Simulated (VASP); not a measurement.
Write the native input for VASP 6.6.1 that does the following.

| Item | Value |
| --- | --- |
| Task | single point |
| Functional | r2SCAN |
| Potentials or basis | VASP PAW PBE potentials, release 64 (Ru_pv, Al) |
| Cutoff | 550 eV |
| k mesh | 13 × 13 × 13 |
| Occupations | fermi-dirac, width 0.05 eV |
| Spin | no spin polarisation |
| Dipole correction | no |
| Further INCAR settings | ALGO = Normal; EDIFF = 1e-06; NBANDS = 16 |

The system is AlRu (rocksalt type).

```
Ru Al
1.0
     0.00000    2.36569    2.36569
     2.36569    0.00000    2.36569
     2.36569    2.36569    0.00000
Ru Al
1 1
Cartesian
  0.0000 0.0000 0.0000
  2.3657 2.3657 2.3657
```

One way to write it, as run:

POSCAR

```
AlRu
1.0
    0.0000000000      2.3656889699      2.3656889699
    2.3656889699      0.0000000000      2.3656889699
    2.3656889699      2.3656889699      0.0000000000
Ru Al
1 1
Direct
    0.0000000000      0.0000000000      0.0000000000
    0.5000000000      0.5000000000      0.5000000000
```

INCAR.step1

```
SYSTEM = AlRu
PREC = Accurate
ENCUT = 550
ISMEAR = -1
SIGMA = 0.05
LREAL = .False.
LASPH = .True.
NELM = 120
NBANDS = 16
GGA = PE
ALGO = Normal
EDIFF = 1E-5
LWAVE = .True.
LCHARG = .False.
GGA_COMPAT = .False.
```

INCAR.step2

```
SYSTEM = AlRu
PREC = Accurate
ENCUT = 550
EDIFF = 1E-6
ISMEAR = -1
SIGMA = 0.05
LREAL = .False.
LASPH = .True.
NELM = 120
ALGO = Normal
ISIF = 2
LWAVE = .False.
LCHARG = .False.
METAGGA = R2SCAN
LMIXTAU = .True.
NBANDS = 16
ISTART = 1
GGA_COMPAT = .False.
```

KPOINTS

```
Automatic mesh
0
Gamma
  13 13 13
  0 0 0
```

Potentials or basis: VASP PAW PBE potentials, release 64 (Ru_pv, Al).

The run is started by

```bash
$ cat potpaw_PBE.64/Ru_pv/POTCAR potpaw_PBE.64/Al/POTCAR > POTCAR
$ cp INCAR.step1 INCAR
$ mpirun -np 1 vasp_std > vasp.out
$ cp INCAR.step2 INCAR
$ mpirun -np 1 vasp_std > vasp.out
```

Results of the run:

| Quantity | Value |
| --- | --- |
| Pressure | 26.3 GPa |
| Band gap on the k mesh | zero (an odd number of electrons rules out a gap without spin polarisation) |

Caveat: the cell stands under pressure; the PAW data sets were made with another functional, which shifts forces and pressure a little.

Run time: 4 min on 1 thread of Intel Xeon 8481C, on a shared host, peak memory 0.19 GiB.
